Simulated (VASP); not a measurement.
The system is ZnCdO2.

```
CELL_PARAMETERS angstrom
3.42506 0.00000 0.00000
-1.71253 2.96619 0.00000
0.00000 0.00000 5.52485
ATOMIC_POSITIONS crystal
Cd 0.66667 0.33333 0.50059
Zn 0.33333 0.66667 0.00059
O 0.66667 0.33333 0.87972
O 0.33333 0.66667 0.37972
```

- Program: VASP 6.6.1
- Task: relaxation of cell and atoms
- Functional: PBEsol
- Potentials or basis: VASP PAW PBE potentials, release 64 (Cd, Zn, O)
- Cutoff: 600 eV
- k mesh: 6 × 6 × 4
- Occupations: gaussian, width 0.1 eV
- Spin: no spin polarisation

At the start: pressure 2.7 GPa; volume 14.03 Å³/atom.

Question: How do energy, volume and symmetry change on relaxing?

Answer: Over 12 steps the energy falls by 82.3 meV/atom and the volume is 13.92 Å³/atom (-0.8 %); space group P3m1 (No. 156, to 0.1 Å) before and after.

The path:
| step | energy change (eV) | largest force (eV/Å) | pressure (GPa) | volume (Å³) |
| --- | --- | --- | --- | --- |
| 1 | 0.0000 | 2.0773 | 2.69 | 56.13 |
| 2 | -0.2546 | 0.7340 | -3.40 | 58.07 |
| 3 | -0.2616 | 0.4376 | -4.26 | 58.46 |
| 4 | -0.3046 | 0.4598 | 1.12 | 55.56 |
| 5 | -0.3072 | 0.3881 | -0.01 | 56.10 |
| 6 | -0.3195 | 0.2073 | 0.27 | 55.77 |
| 7 | -0.3208 | 0.1841 | 0.43 | 55.62 |
| 8 | -0.3241 | 0.1412 | -0.26 | 55.86 |
| 9 | -0.3245 | 0.1379 | -0.52 | 55.96 |
| 10 | -0.3273 | 0.0613 | -0.16 | 55.78 |
| 11 | -0.3286 | 0.1067 | 0.23 | 55.57 |
| 12 | -0.3293 | 0.0397 | -0.05 | 55.69 |

Final structure:
```
CELL_PARAMETERS angstrom
3.37658 0.00000 0.00000
-1.68829 2.92421 0.00000
0.00000 0.00000 5.63966
ATOMIC_POSITIONS crystal
Cd 0.66667 0.33333 0.51101
Zn 0.33333 0.66667 0.00191
O 0.66667 0.33333 0.90133
O 0.33333 0.66667 0.34637
```

Caveat: the PAW data sets were made with another functional, which shifts forces and pressure a little; the relaxation stopped at a loose force limit of 0.05 eV/Å, so its end isn't a converged minimum.

The PBEsol cell relaxation behind this (4 atoms in its input) took 3.3 min on one MPI rank of AMD EPYC 9R45 (Zen 5). The command was `mpirun -np 1 vasp_std > vasp.out`. The host was shared with other jobs, which can slow a run.
